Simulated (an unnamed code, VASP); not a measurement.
Sc2NF2 in VASP and in the unnamed code

```
CELL_PARAMETERS angstrom
3.04764 0.00000 0.00000
-1.52382 2.63933 0.00000
0.00000 0.00000 34.00000
ATOMIC_POSITIONS crystal
Sc 0.33333 0.66667 0.53774
Sc 0.66667 0.33333 0.46226
N 0.00000 0.00000 0.50000
F 0.00000 0.00000 0.57598
F 0.00000 0.00000 0.42402
```

Change from the starting cell: biaxial strain -0.020, atoms relaxed.

Alike in both runs: functional PBE; dispersion D3(BJ); k mesh 15 × 15 × 1; occupations gaussian, width 0.1 eV; no spin polarisation.

The unnamed code relaxed the structure, and its values are those at the end. VASP's run is a single point on that final structure, the one shown.

|  | VASP | unnamed code |
| --- | --- | --- |
| version | VASP 6.6.1 | unnamed code |
| potentials or method | VASP PAW PBE potentials, release 64 (Sc_sv, N, F), cutoff 520 eV | scalar-relativistic, plane waves, PAW |
| valence electrons in the cell | 41 | 41 |

The unnamed code gave:

| Item | Value |
| --- | --- |
| gap on the k mesh at the Fermi level (eV) | none |
| rms of the force components (eV/Å) | 0.004 |
| work function, face that differs most (eV) | 5.11 |

**Question.** Which values does VASP return?

**Answer.** gap on the k mesh at the Fermi level (eV): none; rms of the force components (eV/Å): 0.023; work function, face that differs most (eV): 5.16.

A gap of «none» marks a metal or a gap that the smearing closes. The unnamed code's warnings: stress scf threshold loose.
